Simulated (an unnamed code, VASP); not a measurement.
**One calculation of KRbF2, two programs**

```
K Rb F
1.0
     1.93283    1.11592    6.34523
    -1.93283    1.11592    6.34523
     0.00000   -2.23184    6.34523
K Rb F
1 1 2
Direct
  0.00000 0.00000 0.00000
  0.50000 0.50000 0.50000
  0.25488 0.25488 0.25488
  0.74512 0.74512 0.74512
```

Alike in both runs: task single point; functional r2SCAN; k mesh 6 × 6 × 6; no spin polarisation.

|  | VASP | unnamed code |
| --- | --- | --- |
| version | VASP 6.6.1 | unnamed code |
| potentials or method | VASP PAW PBE potentials, release 64 (K_sv, Rb_sv, F) | plane waves, PAW |
| plane-wave cutoff (eV) | 520 | 500 |
| occupations | gaussian, width 0.01 eV | fixed |
| valence electrons in the cell | 32 | 32 |

|  | VASP | unnamed code | unnamed code less VASP |
| --- | --- | --- | --- |
| gap on the k mesh at the Fermi level (eV) | 6.64 | 6.65 | +0.002 |
| pressure (GPa) | 0.0 | 0.0 | +0.02 |

VASP's potentials were made for PBE, not for r2SCAN.

How long it took:

|  | VASP | unnamed code |
| --- | --- | --- |
| wall time | not given | 4.7 s |
| run on | 1 core | 2 threads |
| processor | Intel Xeon Platinum 8488C (Sapphire Rapids) | Arm Neoverse V1 |
| launch command | `mpirun -np 1 vasp_std > vasp.out` | `dft run input.yaml --threads 2 --pin off --max-ram 2764MiB --backend cpu --events-out ev --progress --plain --runs-dir out` |

Each time is that of a single run on a shared host, so it is rough. A time includes anything else that the run computed. The unnamed code was a development build. These times show the scale of the cost.
